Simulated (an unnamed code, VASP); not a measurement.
TePb: VASP beside the unnamed code

```
CELL_PARAMETERS angstrom
0.00000 3.23100 3.23100
3.23100 0.00000 3.23100
3.23100 3.23100 0.00000
ATOMIC_POSITIONS crystal
Pb 0.00000 0.00000 0.00000
Te 0.50000 0.50000 0.50000
```

Alike in both runs: functional LDA; k mesh 7 × 7 × 7; occupations fermi-dirac, width 0.05 eV; non-collinear spin, spin-orbit coupling.

|  | VASP | unnamed code |
| --- | --- | --- |
| version | VASP 6.6.1 | unnamed code |
| potentials or method | VASP PAW LDA potentials, release 64 (Pb_d, Te) | unnamed-code PAW |
| plane-wave cutoff (eV) | 520 | 420 |
| valence electrons in the cell | 20 | 30 |
| task | single point | band structure |

```tsv
	VASP	unnamed code	unnamed code less VASP
pressure (GPa)	-1.8	-1.9	-0.18
```

LDA's correlation is that of Perdew and Zunger in VASP and of Perdew and Wang (1992) in the unnamed code. VASP's potentials hold 20 valence electrons a cell and the unnamed code's 30, so a difference there can come from the potentials and not from the codes.

How long it took:

- unnamed code: 32 s of wall time on 2 threads of an Arm Neoverse V2, started by `dft run input.yaml --threads 2 --pin off --max-ram 5120MiB --backend cpu --events-out ev --progress --plain --runs-dir out`.

Each time is that of a single run on a host shared with other jobs, which can slow it. A run may also have computed things that aren't shown. The unnamed code was a development build.
